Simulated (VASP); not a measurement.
Set up this calculation in VASP 6.6.1, as the native input.

```
Task                   : single point
Functional             : r2SCAN
Potentials or basis    : VASP PAW PBE potentials, release 64 (B, N)
Cutoff                 : 580 eV
k mesh                 : 12 × 12 × 1
Occupations            : gaussian, width 0.02 eV
Spin                   : no spin polarisation
Dipole correction      : yes
Further INCAR settings : ALGO = Normal; EDIFF = 1e-06; NBANDS = 11
```

Slab: BN, a slab with vacuum.

```
CELL_PARAMETERS angstrom
2.45700 0.00000 0.00000
-1.22850 2.12782 0.00000
0.00000 0.00000 28.00000
ATOMIC_POSITIONS crystal
B 0.33333 0.66667 0.51786
N 0.66667 0.33333 0.48214
```

These files were run (other wordings do the same):

POSCAR

```
BN
1.0
    2.4570000000      0.0000000000      0.0000000000
   -1.2285000000      2.1278244171      0.0000000000
    0.0000000000      0.0000000000     28.0000000000
B N
1 1
Direct
    0.3333333333      0.6666666667      0.5178571429
    0.6666666667      0.3333333333      0.4821428571
```

INCAR.step1

```
ALGO = Normal ; DIPOL = 0.5 0.5 0.500
EDIFF = 1E-5 ; ENCUT = 580
GGA = PE ; GGA_COMPAT = F
IDIPOL = 3 ; ISMEAR = 0
LASPH = T ; LCHARG = F
LDIPOL = T ; LREAL = F
LWAVE = T ; NBANDS = 11
NELM = 120 ; NELMDL = -8
PREC = Accurate ; SIGMA = 0.02
```

INCAR.step2

```
ALGO = Normal ; DIPOL = 0.5 0.5 0.500
EDIFF = 1E-6 ; ENCUT = 580
GGA_COMPAT = F ; IDIPOL = 3
ISIF = 2 ; ISMEAR = 0
ISTART = 1 ; LASPH = T
LCHARG = F ; LDIPOL = T
LMIXTAU = T ; LREAL = F
LWAVE = F ; METAGGA = R2SCAN
NBANDS = 11 ; NELM = 120
PREC = Accurate ; SIGMA = 0.02
```

KPOINTS

```
k-points
0
Gamma
  12 12 1
```

Potentials or basis: VASP PAW PBE potentials, release 64 (B, N).

The run is started by

```console
$ cat potpaw_PBE.64/B/POTCAR potpaw_PBE.64/N/POTCAR > POTCAR
$ cp INCAR.step1 INCAR
$ mpirun -np 1 vasp_std > vasp.out
$ cp INCAR.step2 INCAR
$ mpirun -np 1 vasp_std > vasp.out
```

It gave:

```yaml
Largest_force: 7.834 eV/Å
Band_gap_on_the_k_mesh: zero (band 4 reaches -3.48 eV, above the bottom of band 5 at -5.01 eV)
```

Caveat: the PAW data sets were made with another functional, which shifts forces and pressure a little.

Run time: 110 s on 1 thread of AMD EPYC 9R45 96-Core Processor (Zen 5), on a shared host, peak memory 0.29 GiB.
